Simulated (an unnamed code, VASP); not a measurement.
**Two plane-wave programs on GaN**

File INCAR:

```
ALGO     = Normal         # electronic algorithm
EDIFF    = 1E-6           # SCF threshold, eV
ENCUT    = 520            # plane-wave cutoff, eV
GGA      = PE             # functional
ISIF     = 2              # what is computed and relaxed
ISMEAR   = 0              # smearing method
LASPH    = T              # aspherical terms in the spheres
LCHARG   = T              # write CHGCAR
LELF     = T              # ELF
LREAL    = F              # projectors in reciprocal space
LVHAR    = T            
LWAVE    = F              # write WAVECAR
NBANDS   = 16             # bands
NELM     = 100            # most SCF steps
PREC     = Accurate       # precision mode
SIGMA    = 0.02           # smearing width, eV
```

File KPOINTS:

```
k-points
0
Gamma
  10 10 10
```

Contents of POSCAR:

```
GaN
1.0
    0.0000000000      2.2742384873      2.2742384873
    2.2742384873      0.0000000000      2.2742384873
    2.2742384873      2.2742384873      0.0000000000
Ga N
1 1
Direct
    0.0000000000      0.0000000000      0.0000000000
    0.7500000000      0.7500000000      0.7500000000
```

Input for the unnamed code:

```yaml
crystal:
  lattice:
    - [0.0, 2.2742384953, 2.2742384953]
    - [2.2742384953, 0.0, 2.2742384953]
    - [2.2742384953, 2.2742384953, 0.0]
  atoms:
    - { symbol: Ga, position: [0.0, 0.0, 0.0] }
    - { symbol: "N", position: [0.75, 0.75, 0.75] }
basis:
  ecutwfc: 420
kpoints:
  mp_grid: { grid: [10, 10, 10] }
  band_path: { path: [VBM, CBM], npoints: 2 }
hamiltonian:
  xc: pbe
scf:
  occupations: { method: gaussian, width: 0.02 }
output:
  forces: false
  stress: false
  eigenvalues: true
checkpoint:
  read: start.run
  write: ck
  compress: false
  write_wavefunctions: false
  write_every: 100000
```

Alike in both runs: task single point; functional PBE; k mesh 10 × 10 × 10; occupations gaussian, width 0.02 eV; no spin polarisation.

|  | VASP | unnamed code |
| --- | --- | --- |
| version | VASP 6.6.1 | unnamed code |
| potentials or method | VASP PAW PBE potentials, release 64 (Ga_d, N) | scalar-relativistic, plane waves, PAW |
| plane-wave cutoff (eV) | 520 | 420 |
| valence electrons in the cell | 18 | 18 |

```tsv
	VASP	unnamed code	unnamed code less VASP
gap on the k mesh at the Fermi level (eV)	1.55	1.54	-0.006
least direct gap on the mesh (eV)	1.55	1.54	-0.006
```

How long it took:

- unnamed code: 3.6 s of wall time on 1 thread of an Intel Xeon at 2.7 GHz, started by `dft run input.yaml --threads 1 --pin off --max-ram 2560MiB --backend cpu --events-out ev --progress --plain --runs-dir out`.

Each time is that of a single run on a host shared with other jobs, which can slow it. A run may also have computed things that aren't shown. The unnamed code was a development build. These times show the scale of the cost.
